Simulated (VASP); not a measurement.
Crystal: CmSe2.

```
CELL_PARAMETERS angstrom
0.00000 3.40466 3.40466
3.40466 0.00000 3.40466
3.40466 3.40466 0.00000
ATOMIC_POSITIONS crystal
Cm 0.00000 0.00000 0.00000
Se 0.25000 0.25000 0.25000
Se 0.75000 0.75000 0.75000
```

Base run:

```yaml
Program: VASP 6.6.1
Functional: LDA
Potentials_or_basis: VASP PAW LDA potentials, release 64 (Cm, Se)
Cutoff: 500 eV
k_mesh: 5 × 5 × 5
Occupations: gaussian, width 0.05 eV
Spin: collinear spin
Starting_moments: "[7.49, -0.08, -0.08] μB"
Hubbard_terms: Cm f U = 6.0 eV
```

Its results: pressure -0.1 GPa.

Question: After a change of settings the same cell gave: pressure -7.4 GPa. Which change was it?
A. spin from collinear spin to no spin polarisation; further incar settings from ALGO = Normal; EDIFF = 1e-06; NBANDS = 26 to ALGO = Normal; EDIFF = 1e-06; NBANDS = 22
B. moments at the start from [7.49, -0.08, -0.08] to [7.47, -0.2, -0.2]; fixed moment from none to 6.6 μB
C. moments at the start from [7.49, -0.08, -0.08] to [7.29, -0.56, -0.56]; fixed moment from none to 5.4 μB
D. moments at the start from [7.49, -0.08, -0.08] to [6.0, 0.0, 0.0]

Answer: A.

Caveats: the magnetic or orbital state may not be the lowest (at least some runs); the cell stands under tension (at least some runs); U without spin polarisation on a metal has little footing (at least some runs).

Timing: 6 timed runs behind this (LDA+U single point; inputs of 3 atoms) needed 1.8 to 2.7 min of wall time each (median 1.9 min), on one MPI rank of Intel Xeon 8259CL. Launch command: `mpirun -np 1 vasp_std > vasp.out`. The hosts were shared with other jobs, which can slow a run.
